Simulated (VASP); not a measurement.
Set up this calculation in VASP 6.6.1, as the native input.

```yaml
Task: relaxation of cell and atoms
Functional: PBE
Potentials_or_basis: VASP PAW PBE potentials, release 64 (Sc_sv, B, Sb)
Cutoff: 600 eV
k_mesh: 6 × 4 × 2
Occupations: gaussian, width 0.1 eV
Spin: no spin polarisation
Dipole_correction: no
Further_INCAR_settings: ALGO = Normal; EDIFF = 1e-07; IBRION = 2; EDIFFG = -0.04; NSW = 90; ISIF = 3
```

The structure of ScB2Sb3 lies in POSCAR:

```
ScB2Sb3
1.0
    0.0000000000      3.7390875704      0.0000000000
   -4.9850297595      0.0000000000     -1.0245995134
   -2.5464152094      0.0000000000     12.6050319771
Sc B Sb
2 4 6
Direct
    0.0000000000      0.5845805124      0.2058556710
    0.0000000000      0.5837856549      0.7054519676
    0.0000000000      0.0904929501      0.1570641620
    0.0000000000      0.0890470914      0.6569193058
    0.0000000000      0.5243487376      0.3995395087
    0.0000000000      0.5248780116      0.8992016040
    0.0000000000      0.0994433043      0.9810784323
    0.0000000000      0.0988581502      0.4809469140
    0.5000000000      0.0863147389      0.2534589304
    0.5000000000      0.0859682618      0.7531603349
    0.5000000000      0.6164506247      0.0034524724
    0.5000000000      0.6158319622      0.5038706966
```

One way to write it, as run:

INCAR

```
SYSTEM = ScB2Sb3
PREC = Accurate
ENCUT = 600
EDIFF = 1E-7
ISMEAR = 0
SIGMA = 0.1
LREAL = .FALSE.
LASPH = .TRUE.
NELM = 60
ALGO = Normal
ISIF = 3
LWAVE = .FALSE.
LCHARG = .FALSE.
GGA = PE
IBRION = 2
NSW = 90
EDIFFG = -0.04
```

KPOINTS

```
Automatic mesh
0
G
  6 4 2
  0 0 0
```

Potentials or basis: VASP PAW PBE potentials, release 64 (Sc_sv, B, Sb).

Launch:

```console
$ cat potpaw_PBE.64/Sc_sv/POTCAR potpaw_PBE.64/B/POTCAR potpaw_PBE.64/Sb/POTCAR > POTCAR
$ mpirun -np 1 vasp_std > vasp.out
```

It gave:

The relaxed volume is 20.46 Å³/atom, the relaxed cell is a = 3.748 Å, b = 5.088 Å, c = 12.873 Å, α = 90.10°, β = 90.00°, γ = 90.00° and the space group after relaxing (to 0.1 Å) is Pm (No. 6). The energy gained by relaxing is 0.1 meV/atom and the ionic steps are 2. The pressure after relaxing is -0.1 GPa, the largest force after relaxing is 0.036 eV/Å and the band gap on the k mesh is zero (bands 32 and 33 overlap by 1.21 eV).

Caveat: spin-orbit coupling is left out, which moves the levels of the heavy elements.

Wall time 15 min on 1 thread of Intel Xeon 8259CL, with other jobs on the host, peak memory 0.55 GiB.
